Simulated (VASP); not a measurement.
A run of VASP 6.6.1:

Contents of INCAR:

```
PREC = Accurate
ENCUT = 520
EDIFF = 1E-7
ISMEAR = 0
SIGMA = 0.05
LREAL = F
LASPH = T
NELM = 100
ALGO = Normal
ISIF = 2
LWAVE = F
LCHARG = F
GGA = PE
NBANDS = 46
```

File KPOINTS:

```
regular mesh
0
Gamma
  10 10 3
```

Contents of POSCAR:

```
GaN
1.0
   -3.2184289111      0.0000000000      0.0000000000
   -1.6092144555     -2.7872411973      0.0000000000
   -1.2873715644      0.0000000000     10.4860608832
Ga N
4 4
Direct
    0.2710069959      0.3333333333      0.1558158435
    0.0710069959      0.3333333333      0.6558158435
    0.3043403293      0.6666666667      0.9058158435
    0.5043403293      0.6666666667      0.4058158435
   -0.0043403293      0.3333333333      0.8441841565
    0.1956596707      0.3333333333      0.3441841565
    0.6289930041      0.6666666667      0.0941841565
    0.4289930041      0.6666666667      0.5941841565
```

Potentials or basis: VASP PAW PBE potentials, release 64 (Ga_d, N).

Launch:

```console
$ cat potpaw_PBE.64/Ga_d/POTCAR potpaw_PBE.64/N/POTCAR > POTCAR
$ mpirun -np 1 vasp_std > vasp.out
```

Hardware: 1 thread of Intel(R) Xeon(R) Platinum 8259CL CPU @ 2.50GHz (Skylake/Cascade Lake), with other jobs on the host.

Question: Estimate the wall time of this run.

Answer: It took 11 min on 1 thread of Intel(R) Xeon(R) Platinum 8259CL CPU @ 2.50GHz (Skylake/Cascade Lake), with other jobs on the host, peak memory 0.55 GiB. Counts: scf iterations 18, k points 152.
